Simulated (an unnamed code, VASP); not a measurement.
Y: VASP beside the unnamed code

```xyz
1
Lattice="-0.0249 2.4726 2.4726 2.4726 -0.0249 2.4726 2.4726 2.4726 -0.0249" Properties=species:S:1:pos:R:3 pbc="T T T"
Y     0.0000    0.0000    0.0000
```

Change from the starting cell: equal xy, yz and zx shear strains of -1 %, PAW files.

Alike in both runs: task electric field gradients; functional LDA; k mesh 13 × 13 × 13; occupations fermi-dirac, width 0.05 eV; no spin polarisation.

```csv
,VASP,unnamed code
version,VASP 6.6.1,unnamed code
potentials or method,"VASP PAW LDA potentials, release 64 (Y_sv)","PAW with the unnamed code's default frozen-core files, scalar-relativistic"
plane-wave cutoff (eV),520,420
valence electrons in the cell,11,11
```

|  | VASP | unnamed code | unnamed code less VASP |
| --- | --- | --- | --- |
| pressure (GPa) | -1.9 | -1.7 | +0.13 |
| traceless stress, the component that is largest in VASP (GPa) | 0.33 | 0.33 | +0.001 |
| size of Vzz on the site where it differs most (V/Å²) | 6.9 | 7.1 | +0.24 |

LDA's correlation is that of Perdew and Zunger in VASP and of Perdew and Wang (1992) in the unnamed code.

Cost of the runs:

- unnamed code: 3.9 s of wall time on 1 thread of an Arm Neoverse V2, started by `dft run input.yaml --threads 1 --pin off --max-ram 3072MiB --backend cpu --events-out ev --progress --plain --runs-dir out`.

Each run was timed once on a shared host, so it is rough. A time includes anything else that the run computed. The unnamed code was a development build.
